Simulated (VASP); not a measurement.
# GaP (Imm2) in VASP: relaxation of the atoms with PBEsol

Aim: the relaxation of the atoms of GaP with PBEsol.

Everything below comes from runs of VASP 6.6.1. Logs are shortened: lines on timing, memory, paths and dates and some standing lists are left out, and cuts for length are marked.

## (1) The cell of the first run

It takes space group Imm2 (No. 44, orthorhombic). The conventional cell has a = 3.845 Å, b = 3.884 Å, c = 5.414 Å, α = 90.00°, β = 90.00°, γ = 90.00°. Ga (site symmetry mm2) has 4 P at 2.36 Å within 3.1 Å. P (site symmetry mm2) has 4 Ga at 2.36 Å within 3.1 Å.

## (2) Relaxation of the atoms, PBEsol (strained cell)

File INCAR:

```
SYSTEM = GaP
  ALGO = Normal
  EDIFF = 1E-7
  EDIFFG = -0.002
  ENCUT = 450
  GGA = PS
  GGA_COMPAT = .False.
  IBRION = 2
  ISIF = 2
  ISMEAR = 0
  LASPH = .True.
  LCHARG = .False.
  LREAL = .False.
  LWAVE = .False.
  NELM = 120
  NELMIN = 4
  NSW = 60
  PREC = Accurate
  SIGMA = 0.02
```

File KPOINTS:

```
k-points
0
Gamma
  8 8 8
  0 0 0
```

File POSCAR:

```
GaP
1.0
    0.0138030048      2.7326140998      2.7072444347
    2.7326140998      0.0138030048      2.7072444347
    2.7464171046      2.7464171046      0.0000000000
Ga P
1 1
Direct
    0.0007477266      0.0007477266     -0.0007477266
    0.2492522734      0.2492522734      0.2507477266
```

Potentials or basis: VASP PAW PBE potentials, release 64 (Ga_d, P).

Launch:

```console
> cat potpaw_PBE.64/Ga_d/POTCAR potpaw_PBE.64/P/POTCAR > POTCAR
> mpirun -np 1 vasp_std > vasp.out
```

OUTCAR:

```text
SYSTEM = GaP
   EDIFF = 1E-7
   EDIFFG = -0.002
   ENCUT = 450
   GGA = PS
   IBRION = 2
   ISIF = 2
   ISMEAR = 0
   LASPH = .True.
   LREAL = .False.
   NELM = 120
   NELMIN = 4
   NSW = 60
   PREC = Accurate

 ion  position               nearest neighbor table
   1  0.001  0.001  0.999-   2 2.36   2 2.36   2 2.36   2 2.36
   2  0.249  0.249  0.251-   1 2.36   1 2.36   1 2.36   1 2.36

  LATTYP: Found a body centered orthorhombic cell.
 ALAT       =     3.8449795241
 B/A-ratio  =     1.0101537064
 C/A-ratio  =     1.4081970620

  Lattice vectors:

 A1 = (   2.7326140998,   0.0138030048,  -2.7072444347)
 A2 = (  -2.7326140998,  -0.0138030048,  -2.7072444347)
 A3 = (   0.0138030048,   2.7326140998,   2.7072444347)

Analysis of symmetry for initial positions (statically):
=====================================================================
 Subroutine PRICEL returns:
 Original cell was already a primitive cell.

 Routine SETGRP: Setting up the symmetry group for a
 body centered orthorhombic supercell.

 Subroutine GETGRP returns: Found  4 space group operations
 (whereof  4 operations were pure point group operations)
 out of a pool of  8 trial point group operations.

The static configuration has the point symmetry C_2v.

Analysis of symmetry for dynamics (positions and initial velocities):
=====================================================================
 Subroutine PRICEL returns:
 Original cell was already a primitive cell.

 Routine SETGRP: Setting up the symmetry group for a
 body centered orthorhombic supercell.

 Subroutine GETGRP returns: Found  4 space group operations
 (whereof  4 operations were pure point group operations)
 out of a pool of  8 trial point group operations.

The dynamic configuration has the point symmetry C_2v.

 Subroutine INISYM returns: Found  4 space group operations
 (whereof  4 operations are pure point group operations),
 and found     1 'primitive' translations

----------------------------------------------------------------------------------------

                                     Primitive cell

  volume of cell :      40.4299

  direct lattice vectors                    reciprocal lattice vectors
     0.013803005  2.732614100  2.707244435    -0.183903913  0.183903913  0.184689640
     2.732614100  0.013803005  2.707244435     0.183903913 -0.183903913  0.184689640
     2.746417105  2.746417105  0.000000000     0.182055376  0.182055376 -0.184689640

  length of vectors
     3.846627454  3.846627454  3.884020317     0.318985206  0.318985206  0.316857355

  position of ions in fractional coordinates (direct lattice)
     0.000747727  0.000747727  0.999252273
     0.249252273  0.249252273  0.250747727

  ion indices of the primitive-cell ions
   primitive index   ion index
                 1           1
                 2           2

----------------------------------------------------------------------------------------

 KPOINTS: k-points

Automatic generation of k-mesh.
 Grid dimensions read from file:
 generate k-points for:    8    8    8

 Generating k-lattice:

  Cartesian coordinates                     Fractional coordinates (reciprocal lattice)
    -0.022987989  0.022987989  0.023086205     0.125000000  0.000000000  0.000000000
     0.022987989 -0.022987989  0.023086205     0.000000000  0.125000000  0.000000000
     0.022756922  0.022756922 -0.023086205     0.000000000  0.000000000  0.125000000

  Length of vectors
     0.039873151  0.039873151  0.039607169

  Shift w.r.t. Gamma in fractional coordinates (k-lattice)
     0.000000000  0.000000000  0.000000000

 Subroutine IBZKPT returns following result:
 ===========================================

 Found     95 irreducible k-points:

 Following reciprocal coordinates:
            Coordinates               Weight
  0.000000  0.000000  0.000000      1.000000
  0.125000  0.000000  0.000000      4.000000
  0.250000  0.000000  0.000000      4.000000
  0.375000  0.000000  0.000000      4.000000
  0.500000  0.000000  0.000000      2.000000
  0.125000  0.125000  0.000000      2.000000
[... 16 lines left out ...]
  0.125000  0.000000  0.125000      4.000000
  0.250000  0.000000  0.125000      8.000000
 [... further k-points ...]
   k-points           NKPTS =     95   k-points in BZ     NKDIM =     95   number of bands    NBANDS=     13
   number of dos      NEDOS =    301   number of ions     NIONS =      2
   total plane-waves  NPLWV =  21952
   dimension x,y,z NGX =    28 NGY =   28 NGZ =   28
   dimension x,y,z NGXF=    56 NGYF=   56 NGZF=   56
   ions per type =               1   1
   NGX,Y,Z   is equivalent  to a cutoff of  12.10, 12.10, 11.98 a.u.
   NGXF,Y,Z  is equivalent  to a cutoff of  24.20, 24.20, 23.97 a.u.
 SYSTEM =  GaP
   PREC   = accura    normal or accurate (medium, high low for compatibility)
   ISTART =      0    job   : 0-new  1-cont  2-samecut
   ICHARG =      2    charge: 1-file 2-atom 10-const
   ISPIN  =      1    spin polarized calculation?
   LNONCOLLINEAR =      F non collinear calculations
   LSORBIT =      F    spin-orbit coupling
   LASPH  =      T    aspherical Exc in radial PAW
   ENCUT  =  450.0 eV  33.07 Ry    5.75 a.u.   6.65  6.65  6.72*2*pi/ulx,y,z
   NELM   =    120;   NELMIN=  4; NELMDL= -5     # of ELM steps
   EDIFF  = 0.1E-06   stopping-criterion for ELM
   LREAL  =      F    real-space projection
   EDIFFG = -.2E-02   stopping-criterion for IOM
   NSW    =     60    number of steps for IOM
   IBRION =      2    ionic relax: 0-MD 1-quasi-New 2-CG
   NFREE  =      1    steps in history (QN), initial steepest desc. (CG)
   ISIF   =      2    stress and relaxation
   ISYM   =      2    0-nonsym 1-usesym 2-fastsym
   POTIM  = 0.5000    time-step for ionic-motion
   TEBEG  =    0.0;   TEEND  =   0.0 temperature during run
   PSTRESS=    0.0 pullay stress
   NELECT =      18.0000    total number of electrons
   NUPDOWN=      -1.0000    fix difference up-down
   EMIN   =  10.00;   EMAX   =-10.00  energy-range for DOS
   EFERMI =   0.00;   METHOD = LEGACY
   ISMEAR =     0;   SIGMA  =   0.02  broadening in eV -4-tet -1-fermi 0-gaus
   EFERMI_NEDOS =   21; number of points for ismear=-14 and -15
   IALGO  =     38    algorithm
   IMIX   =      4    mixing-type and parameters
     AMIX     =   0.40;   BMIX     =  1.00
     AMIX_MAG =   1.60;   BMIX_MAG =  1.00
  volume/ion in A,a.u.               =      20.21       136.42
  Fermi-wavevector in a.u.,A,eV,Ry     =   1.250061  2.362273 21.261191  1.562653
  Thomas-Fermi vector in A             =   2.384073
   LORBIT       =      0    0 simple, 1 ext, 2 COOP (PROOUT), +10 PAW based schemes
   GGA     = PS    functional components
   LHFCALC =     F    Hartree Fock is set to
   AEXX    =    0.0000 exact exchange contribution
   IVDW    =     0    specifies the selected vdW correction
   LEPSILON=     F    determine dielectric tensor
   LRPA    =     F    only Hartree local field effects (RPA)
 conjugate gradient relaxation of ions
 non-spin polarized calculation
 Gauss-broadening in eV      SIGMA  =   0.02
  energy-cutoff  :      450.00
  volume of cell :       40.43
 maximum number of plane-waves:       899
   NGX = 13   NGY = 13   NGZ = 13

--------------------------------------- Ionic step        1  -------------------------------------------

 number of electron      18.0000013 magnetization

 Free energy of the ion-electron system (eV)
  ---------------------------------------------------
  ext. energy  EPLUGINS =         0.00000000
  ---------------------------------------------------
  free energy    TOTEN  =        -9.91877322 eV

  energy without entropy =       -9.91877322  energy(sigma->0) =       -9.91877322

------------------------ aborting loop because EDIFF is reached ----------------------------------------

  FORCE on cell =-STRESS in cart. coord.  units (eV):
  Direction    XX          YY          ZZ          XY          YZ          ZX
  --------------------------------------------------------------------------------------
  -------------------------------------------------------------------------------------
  Total       -0.2064486     -0.2064486     -0.0347202     -0.1661655      0.0000000      0.0000000
  in kB       -8.1812478     -8.1812478     -1.3759099     -6.5848903      0.0000000      0.0000000
  external PRESSURE =      -5.9128018 kB  Pullay stress =       0.0000000 kB

 VOLUME and BASIS-vectors are now :
 -----------------------------------------------------------------------------
  energy-cutoff  :      450.00
  volume of cell :       40.43
      direct lattice vectors                 reciprocal lattice vectors
     0.013803005  2.732614100  2.707244435    -0.183903913  0.183903913  0.184689640
     2.732614100  0.013803005  2.707244435     0.183903913 -0.183903913  0.184689640
     2.746417105  2.746417105  0.000000000     0.182055376  0.182055376 -0.184689640

 POSITION                                       TOTAL-FORCE (eV/Angst)
 -----------------------------------------------------------------------------------
      2.74642      2.74642      0.00405        -0.000000     -0.000000     -0.005011
      1.37321      1.37321      1.34957         0.000000      0.000000      0.005011
 -----------------------------------------------------------------------------------
    total drift:                                0.000001      0.000001     -0.000244

  FREE ENERGIE OF THE ION-ELECTRON SYSTEM (eV)
  ---------------------------------------------------
  free  energy   TOTEN  =        -9.9187732158 eV

  energy  without entropy=       -9.9187732158  energy(sigma->0) =       -9.91877322

--------------------------------------- Ionic step        2  -------------------------------------------

 number of electron      18.0000014 magnetization

 Free energy of the ion-electron system (eV)
  ---------------------------------------------------
  ext. energy  EPLUGINS =         0.00000000
  ---------------------------------------------------
  free energy    TOTEN  =        -9.91877449 eV

  energy without entropy =       -9.91877449  energy(sigma->0) =       -9.91877449

 E-fermi :   4.7667     XC(G=0): -10.0270

 val. band max:        4.6150760095   @ k =   0.0000   0.0000   0.0000
 cond. band min:       6.0219521153   @ k =   0.5000   0.5000   0.0000
 fundamental gap:      1.4068761058
 Fermi energy:         4.7667093400

 k-point     1 :       0.0000    0.0000    0.0000
  band No.  band energies     occupation
      1      -9.9633      2.00000
      2      -9.9627      2.00000
      3      -9.9603      2.00000
      4      -9.8616      2.00000
      5      -9.8603      2.00000
      6      -7.9519      2.00000
      7       4.5265      2.00000
      8       4.6028      2.00000
      9       4.6151      2.00000
     10       6.3373      0.00000
     11       8.3568      0.00000
     12       8.3998      0.00000
     13       8.4745      0.00000

 k-point     2 :       0.1250    0.0000    0.0000
  band No.  band energies     occupation
      1      -9.9766      2.00000
      2      -9.9578      2.00000
      3      -9.9563      2.00000
      4      -9.8618      2.00000
      5      -9.8604      2.00000
      6      -7.7460      2.00000
      7       2.9604      2.00000
      8       4.2869      2.00000
      9       4.3758      2.00000
     10       6.9370      0.00000
     11       8.7153      0.00000
     12       8.7842      0.00000
     13       9.0209      0.00000
[... 321 lines left out ...]
 k-point    23 :       0.1250    0.0000    0.1250
  band No.  band energies     occupation
      1      -9.9857      2.00000
      2      -9.9535      2.00000
      3      -9.9512      2.00000
      4      -9.8649      2.00000
      5      -9.8581      2.00000
      6      -7.6816      2.00000
      7       2.9967      2.00000
      8       3.9150      2.00000
      9       3.9509      2.00000
     10       7.5208      0.00000
     11       7.9859      0.00000
     12       9.3331      0.00000
     13       9.3975      0.00000

 k-point    24 :       0.2500    0.0000    0.1250
  band No.  band energies     occupation
      1     -10.0100      2.00000
      2      -9.9440      2.00000
      3      -9.9411      2.00000
      4      -9.8680      2.00000
      5      -9.8550      2.00000
      6      -7.2228      2.00000
      7       1.2853      2.00000
      8       3.4059      2.00000
      9       3.4752      2.00000
     10       7.4454      0.00000
     11       8.3719      0.00000
     12      10.1034      0.00000
     13      10.1825      0.00000

 [... further k-points ...]
[... 5 lines left out ...]
  --------------------------------------------------------------------------------------
  -------------------------------------------------------------------------------------
  Total       -0.2064415     -0.2064415     -0.0346574     -0.1696563      0.0000000      0.0000000
  in kB       -8.1809680     -8.1809680     -1.3734198     -6.7232259      0.0000000      0.0000000
  external PRESSURE =      -5.9117853 kB  Pullay stress =       0.0000000 kB

 VOLUME and BASIS-vectors are now :
 -----------------------------------------------------------------------------
  energy-cutoff  :      450.00
  volume of cell :       40.43
      direct lattice vectors                 reciprocal lattice vectors
     0.013803005  2.732614100  2.707244435    -0.183903913  0.183903913  0.184689640
     2.732614100  0.013803005  2.707244435     0.183903913 -0.183903913  0.184689640
     2.746417105  2.746417105  0.000000000     0.182055376  0.182055376 -0.184689640

 POSITION                                       TOTAL-FORCE (eV/Angst)
 -----------------------------------------------------------------------------------
      2.74642      2.74642      0.00381        -0.000000     -0.000000     -0.000244
      1.37321      1.37321      1.34982         0.000000      0.000000      0.000244
 -----------------------------------------------------------------------------------
    total drift:                                0.000001      0.000001     -0.000138

  FREE ENERGIE OF THE ION-ELECTRON SYSTEM (eV)
  ---------------------------------------------------
  free  energy   TOTEN  =        -9.9187744871 eV

  energy  without entropy=       -9.9187744871  energy(sigma->0) =       -9.91877449

 reached required accuracy - stopping structural energy minimisation
```

Wall time 96 s (1 thread of Intel Xeon 8259CL, shared host); peak memory 0.18 GiB.

Results:

| Item | Value |
| --- | --- |
| Free energy | -9.9188 eV |
| Energy gained by relaxing | 0.0 meV/atom |
| Ionic steps | 2 |
| Pressure after relaxing | -0.6 GPa |
| Band gap on the k mesh | 1.41 eV (least direct gap 1.72 eV) |

Final structure:
```
Ga P
1.0
     0.01380    2.73261    2.70724
     2.73261    0.01380    2.70724
     2.74642    2.74642    0.00000
Ga P
1 1
Direct
  0.00070 0.00070 0.99930
  0.24930 0.24930 0.25070
```

Caveat: the cell differs from its parent crystal (strained cell); the PAW data sets were made with another functional, which shifts forces and pressure a little.
